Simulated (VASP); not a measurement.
A run of VASP 6.6.1:

The input INCAR:

```
SYSTEM = CdBiO4
PREC = Accurate
ENCUT = 600
EDIFF = 1E-7
ISMEAR = 0
SIGMA = 0.1
LREAL = .FALSE.
LASPH = .TRUE.
NELM = 80
ALGO = Normal
ISIF = 3
LWAVE = .FALSE.
LCHARG = .FALSE.
GGA = PE
IBRION = 2
NSW = 90
EDIFFG = -0.04
```

KPOINTS

```
Automatic mesh
0
G
  4 4 4
  0 0 0
```

The input POSCAR:

```
CdBiO4
1.0
    0.0000000000      3.6908157600      3.6908157600
    3.6908157600      0.0000000000      3.6908157600
    3.6908157600      3.6908157600      0.0000000000
Cd Bi O
1 1 4
Direct
    0.0000000000      0.0000000000      0.0000000000
    0.2500000000      0.2500000000      0.2500000000
    0.6249890000      0.6249890000      0.1250330100
    0.6249890000      0.6249890000      0.6249890000
    0.6249890000      0.1250330100      0.6249890000
    0.1250330100      0.6249890000      0.6249890000
```

Potentials or basis: VASP PAW PBE potentials, release 64 (Cd, Bi_d, O).

Command:

```console
$ cat potpaw_PBE.64/Cd/POTCAR potpaw_PBE.64/Bi_d/POTCAR potpaw_PBE.64/O/POTCAR > POTCAR
$ mpirun -np 1 vasp_std > vasp.out
```

Hardware: 1 thread of Intel Xeon 8481C, with other jobs on the host.

Task: How long does it take, and how much memory?

Result: Run time: 2.8 min on 1 thread of Intel Xeon 8481C, with other jobs on the host, peak memory 0.28 GiB. Counts: scf iterations 57, k points 8, ion steps 5.
